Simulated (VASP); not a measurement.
# Si (a cell with a defect) in VASP: single point with PBEsol

Aim: the single point of Si (a cell with a defect) with PBEsol.

All numbers are computed with VASP 6.6.1; they aren't measurements. Logs are shortened: lines on timing, memory, paths and dates and some standing lists are left out, and cuts for length are marked.

## Step 1: The cell of the first run

The cell holds a defect, 62 atoms: a = 10.866 Å, b = 10.866 Å, c = 10.866 Å, α = 90.00°, β = 90.00°, γ = 90.00°.

## Step 2: Single point, PBEsol

INCAR

```
SYSTEM = Si
  ALGO = Normal
  EDIFF = 1E-6
  ENCUT = 400
  GGA = PS
  GGA_COMPAT = .FALSE.
  ISIF = 2
  ISMEAR = -1
  ISYM = 0
  LASPH = .TRUE.
  LCHARG = .FALSE.
  LREAL = Auto
  LWAVE = .FALSE.
  NBANDS = 161
  NELM = 120
  PREC = Accurate
  SIGMA = 0.05
```

KPOINTS

```
Automatic mesh
0
Gamma
  1 1 1
  0.25 0.25 0.25
```

POSCAR

```
Si
1.0
   10.8655790000      0.0000000000      0.0000000000
    0.0000000000     10.8655790000      0.0000000000
    0.0000000000      0.0000000000     10.8655790000
Si
62
Direct
    0.9994460000      0.0010670000      0.9997540000
    0.9988550000      0.9992250000      0.5002630000
    0.9981560000      0.5017080000      0.9981730000
    0.0033240000      0.4976810000      0.4979230000
    0.4996600000      0.9997620000      0.9994680000
    0.5022000000      0.9953200000      0.5019230000
    0.4996190000      0.4991290000      0.0002310000
    0.1256810000      0.1236500000      0.1249140000
    0.1258820000      0.1254980000      0.6244540000
    0.1267590000      0.6230500000      0.1265650000
    0.1216620000      0.6270440000      0.6267800000
    0.6253680000      0.1250670000      0.1252550000
    0.6228490000      0.1294540000      0.6226640000
    0.6254410000      0.6255520000      0.1245020000
    0.2489290000      0.2497000000      0.9979400000
    0.2534300000      0.2506990000      0.5002000000
    0.2516340000      0.7504890000      0.0024870000
    0.2562610000      0.7414670000      0.5021680000
    0.7477150000      0.2536990000      0.9936860000
    0.7415060000      0.2602360000      0.4966930000
    0.7485460000      0.7541230000      0.0006450000
    0.7506380000      0.7284150000      0.5163540000
    0.3764750000      0.3705990000      0.1240820000
    0.3742340000      0.3959460000      0.6084120000
    0.3773350000      0.8710190000      0.1308570000
    0.3834020000      0.8645710000      0.6277610000
    0.8734240000      0.3741060000      0.1221820000
    0.8684030000      0.3834920000      0.6224410000
    0.8761220000      0.8750240000      0.1266930000
    0.8714870000      0.8737710000      0.6244620000
    0.2515840000      0.9995930000      0.2517830000
    0.2540370000      0.9978940000      0.7491370000
    0.2531620000      0.4946290000      0.2518290000
    0.2482540000      0.5023500000      0.7495310000
    0.7487390000      0.9952120000      0.2544600000
    0.7464010000      0.0014030000      0.7481340000
    0.7494630000      0.4998960000      0.2493780000
    0.7407750000      0.5268350000      0.7333560000
    0.3786380000      0.1232930000      0.3764160000
    0.3763320000      0.1295100000      0.8701710000
    0.3839600000      0.5985170000      0.3911690000
    0.3754640000      0.6244950000      0.8752200000
    0.8709510000      0.1268990000      0.3755170000
    0.8734370000      0.1250380000      0.8728300000
    0.8766230000      0.6221220000      0.3750520000
    0.8718390000      0.6301740000      0.8728630000
    0.9973920000      0.2483040000      0.2478680000
    0.9959360000      0.2528460000      0.7478180000
    0.0019320000      0.7500290000      0.2512640000
    0.9998850000      0.7552180000      0.7516460000
    0.5035310000      0.2511940000      0.2526480000
    0.4972160000      0.2636850000      0.7381250000
    0.5002970000      0.7377820000      0.2612390000
    0.5128780000      0.7326410000      0.7473220000
    0.1251850000      0.3695000000      0.3730840000
    0.1229310000      0.3747010000      0.8735150000
    0.1288210000      0.8720810000      0.3768630000
    0.1277410000      0.8763790000      0.8768120000
    0.6118100000      0.3924790000      0.3776610000
    0.6247400000      0.3870820000      0.8633240000
    0.6278300000      0.8609850000      0.3866000000
    0.6216100000      0.8736800000      0.8721380000
```

Potentials or basis: VASP PAW PBE potentials, release 64 (Si).

Launch:

```
cat potpaw_PBE.64/Si/POTCAR > POTCAR
mpirun -np 1 vasp_std > vasp.out
```

OUTCAR:

```text
SYSTEM = Si
   EDIFF = 1E-6
   ENCUT = 400
   GGA = PS
   ISIF = 2
   ISMEAR = -1
   ISYM = 0
   LASPH = .TRUE.
   LREAL = Auto
   NELM = 120
   PREC = Accurate

 ion  position               nearest neighbor table
   1  0.999  0.001  1.000-   8 2.35  58 2.36  29 2.36  44 2.36
   2  0.999  0.999  0.500-  30 2.37   9 2.37  43 2.39  57 2.39
   3  0.998  0.502  0.998-  27 2.36  56 2.36  10 2.37  46 2.38
   4  0.003  0.498  0.498-  45 2.35  28 2.35  55 2.35  11 2.36
   5  0.500  1.000  0.999-  62 2.36  12 2.36  40 2.40  25 2.40
   6  0.502  0.995  0.502-  26 2.36  13 2.36  61 2.36  39 2.37
[... 42 lines left out ...]
  49  0.002  0.750  0.251-  57 2.35  29 2.35  10 2.36  45 2.37
  50  1.000  0.755  0.752-  58 2.35  30 2.35  46 2.35  11 2.35
  51  0.504  0.251  0.253-  23 2.35  12 2.36  39 2.36  59 2.36
  52  0.497  0.264  0.738-  13 2.36  60 2.36  24 2.42  40 2.43
  53  0.500  0.738  0.261-  14 2.35  61 2.36  41 2.43  25 2.43
  54  0.513  0.733  0.747-  42 2.35  62 2.36  26 2.39
  55  0.125  0.370  0.373-  47 2.35  16 2.35  33 2.35   4 2.35
  56  0.123  0.375  0.874-  48 2.35  15 2.36   3 2.36  34 2.36
  57  0.129  0.872  0.377-  49 2.35  31 2.35   2 2.39  18 2.41
  58  0.128  0.876  0.877-  50 2.35  17 2.36  32 2.36   1 2.36
  59  0.612  0.392  0.378-  37 2.35  51 2.36  20 2.39
  60  0.625  0.387  0.863-   7 2.35  52 2.36  38 2.43  19 2.43
  61  0.628  0.861  0.387-   6 2.36  53 2.36  22 2.42  35 2.43
  62  0.622  0.874  0.872-  21 2.35   5 2.36  36 2.36  54 2.36

IMPORTANT INFORMATION: All symmetrisations will be switched off!
NOSYMM: (Re-)initialisation of all symmetry stuff for point group C_1.

----------------------------------------------------------------------------------------

                                     Primitive cell

  volume of cell :    1282.7990

  direct lattice vectors                    reciprocal lattice vectors
    10.865579000  0.000000000  0.000000000     0.092033752  0.000000000  0.000000000
     0.000000000 10.865579000  0.000000000     0.000000000  0.092033752  0.000000000
     0.000000000  0.000000000 10.865579000     0.000000000  0.000000000  0.092033752

  length of vectors
    10.865579000 10.865579000 10.865579000     0.092033752  0.092033752  0.092033752

  position of ions in fractional coordinates (direct lattice)
     0.999446000  0.001067000  0.999754000
     0.998855000  0.999225000  0.500263000
     0.998156000  0.501708000  0.998173000
     0.003324000  0.497681000  0.497923000
     0.499660000  0.999762000  0.999468000
     0.502200000  0.995320000  0.501923000
[... 54 lines left out ...]
     0.627830000  0.860985000  0.386600000
     0.621610000  0.873680000  0.872138000

  ion indices of the primitive-cell ions
   primitive index   ion index
                 1           1
                 2           2
                 3           3
                 4           4
                 5           5
                 6           6
[... 54 lines left out ...]
                61          61
[... 64 lines left out ...]
   NUPDOWN=      -1.0000    fix difference up-down
   EMIN   =  10.00;   EMAX   =-10.00  energy-range for DOS
   EFERMI =   0.00;   METHOD = LEGACY
   ISMEAR =    -1;   SIGMA  =   0.05  broadening in eV -4-tet -1-fermi 0-gaus
   EFERMI_NEDOS =   21; number of points for ismear=-14 and -15
   IALGO  =     38    algorithm
   IMIX   =      4    mixing-type and parameters
     AMIX     =   0.40;   BMIX     =  1.00
     AMIX_MAG =   1.60;   BMIX_MAG =  1.00
  volume/ion in A,a.u.               =      20.69       139.63
  Fermi-wavevector in a.u.,A,eV,Ry     =   0.946613  1.788839 12.191859  0.896076
  Thomas-Fermi vector in A             =   2.074628
   LORBIT       =      0    0 simple, 1 ext, 2 COOP (PROOUT), +10 PAW based schemes
   GGA     = PS    functional components
   LHFCALC =     F    Hartree Fock is set to
   AEXX    =    0.0000 exact exchange contribution
   IVDW    =     0    specifies the selected vdW correction
   LEPSILON=     F    determine dielectric tensor
   LRPA    =     F    only Hartree local field effects (RPA)
 non-spin polarized calculation
  energy-cutoff  :      400.00
  volume of cell :     1282.80
 maximum number of plane-waves:     23294
 NGX is ok and might be reduce to    70

 number of electron     247.9999996 magnetization

 Free energy of the ion-electron system (eV)
  ---------------------------------------------------
  ext. energy  EPLUGINS =         0.00000000
  ---------------------------------------------------
  free energy    TOTEN  =      -350.80853960 eV

  energy without entropy =     -350.74161259  energy(sigma->0) =     -350.77507609

 E-fermi :   5.4134     XC(G=0):  -9.4395

 val. band max:        5.3118027086   @ k =   0.2500  -0.2500   0.2500
 cond. band min:       5.4147394190   @ k =   0.2500  -0.2500   0.2500
 fundamental gap:      0.1029367104
 Fermi energy:         5.4133978499

 k-point     1 :       0.2500    0.2500    0.2500
  band No.  band energies     occupation
      1      -6.1820      2.00000
      2      -5.6740      2.00000
      3      -5.6587      2.00000
      4      -5.6052      2.00000
      5      -5.1622      2.00000
      6      -5.1491      2.00000
[... 545 lines left out ...]
    135       7.3237      0.00000
    136       7.3365      0.00000
 [bands above 136 left out]

------------------------ aborting loop because EDIFF is reached ----------------------------------------

  FORCE on cell =-STRESS in cart. coord.  units (eV):
  Direction    XX          YY          ZZ          XY          YZ          ZX
  --------------------------------------------------------------------------------------
  -------------------------------------------------------------------------------------
  Total      -12.2725292    -19.7085462    -14.8710548      6.1827040      8.7593229      0.9505419
  in kB      -15.3280192    -24.6153804    -18.5734994      7.7220109     10.9401304      1.1871982
  external PRESSURE =     -19.5056330 kB  Pullay stress =       0.0000000 kB

 VOLUME and BASIS-vectors are now :
 -----------------------------------------------------------------------------
  energy-cutoff  :      400.00
  volume of cell :     1282.80
      direct lattice vectors                 reciprocal lattice vectors
    10.865579000  0.000000000  0.000000000     0.092033752  0.000000000  0.000000000
     0.000000000 10.865579000  0.000000000     0.000000000  0.092033752  0.000000000
     0.000000000  0.000000000 10.865579000     0.000000000  0.000000000  0.092033752

 POSITION                                       TOTAL-FORCE (eV/Angst)
 -----------------------------------------------------------------------------------
     10.85956      0.01159     10.86291         0.004079     -0.018777     -0.000722
     10.85314     10.85716      5.43565         0.043556      0.059142     -0.148839
     10.84554      5.45135     10.84573        -0.014876     -0.004438     -0.010947
      0.03612      5.40759      5.41022        -0.027105      0.046137      0.042219
      5.42910     10.86299     10.85980        -0.203872      0.085766      0.071407
      5.45669     10.81473      5.45368         0.004671      0.002389      0.007523
[... 54 lines left out ...]
      6.82174      9.35510      4.20063         0.065811      0.050731     -0.062085
      6.75415      9.49304      9.47628         0.155896     -0.112293     -0.065574
 -----------------------------------------------------------------------------------
    total drift:                                0.000274     -0.000644     -0.003934

  FREE ENERGIE OF THE ION-ELECTRON SYSTEM (eV)
  ---------------------------------------------------
  free  energy   TOTEN  =      -350.8085395961 eV

  energy  without entropy=     -350.7416125921  energy(sigma->0) =     -350.77507609
```

It took 31 min on 1 thread of Oxide Virtual Turin-like, shared host; peak memory 0.85 GiB.

Results:

- Free energy: -350.8085 eV
- Pressure: -2.0 GPa
- Largest force: 0.244 eV/Å
- Band gap on the k mesh: zero (bands 124 and 125 overlap by 0.29 eV)

Forces on the atoms (eV/Å):
```
Si   0.004 -0.019 -0.001
Si   0.044  0.059 -0.149
Si  -0.015 -0.004 -0.011
Si  -0.027  0.046  0.042
Si  -0.204  0.086  0.071
Si   0.005  0.002  0.008
Si   0.030  0.037 -0.019
Si  -0.008  0.018 -0.001
Si  -0.041 -0.057  0.155
Si   0.015  0.006  0.011
Si   0.026 -0.050 -0.044
Si   0.205 -0.086 -0.074
Si  -0.005 -0.004 -0.007
Si  -0.031 -0.037  0.016
Si   0.012 -0.039  0.002
Si   0.020  0.091 -0.082
Si   0.013  0.006 -0.004
Si   0.000  0.029 -0.081
Si  -0.122  0.046 -0.024
Si   0.043 -0.048 -0.022
Si   0.041  0.018  0.033
Si  -0.097  0.197  0.095
Si  -0.042 -0.018 -0.034
Si   0.101 -0.196 -0.096
Si   0.121 -0.046  0.026
Si  -0.046  0.053  0.031
Si  -0.014 -0.011 -0.001
Si   0.007 -0.032  0.089
Si  -0.012  0.042 -0.001
Si  -0.019 -0.087  0.079
Si  -0.008  0.000 -0.024
Si   0.038 -0.020 -0.079
Si  -0.022  0.013  0.003
Si   0.011  0.058 -0.045
Si  -0.111 -0.024  0.052
Si   0.016  0.051  0.015
Si  -0.041  0.092 -0.004
Si  -0.070  0.019 -0.043
Si  -0.016 -0.052 -0.015
Si   0.107  0.025 -0.048
Si   0.070 -0.034  0.034
Si   0.040 -0.080  0.011
Si  -0.040  0.019  0.074
Si   0.009  0.002  0.026
Si  -0.008 -0.049  0.046
Si   0.021 -0.014 -0.003
Si  -0.001 -0.029  0.005
Si  -0.016  0.034 -0.110
Si   0.000  0.000  0.011
Si   0.035  0.023  0.045
Si  -0.163  0.113  0.066
Si  -0.062 -0.049  0.059
Si  -0.073  0.054 -0.022
Si   0.075  0.221 -0.021
Si  -0.036 -0.021 -0.044
Si   0.000 -0.005 -0.014
Si   0.018 -0.037  0.103
Si   0.000  0.031 -0.003
Si  -0.076 -0.231  0.019
Si   0.076 -0.054  0.023
Si   0.066  0.051 -0.062
Si   0.156 -0.112 -0.066
```

Stress tensor (GPa, compression positive):
```
-1.53  0.77  0.12
 0.77 -2.46  1.09
 0.12  1.09 -1.86
```

Caveat: the PAW data sets were made with another functional, which shifts forces and pressure a little.

The gap in the log of VASP goes by the Fermi energy; the results here count the filled bands.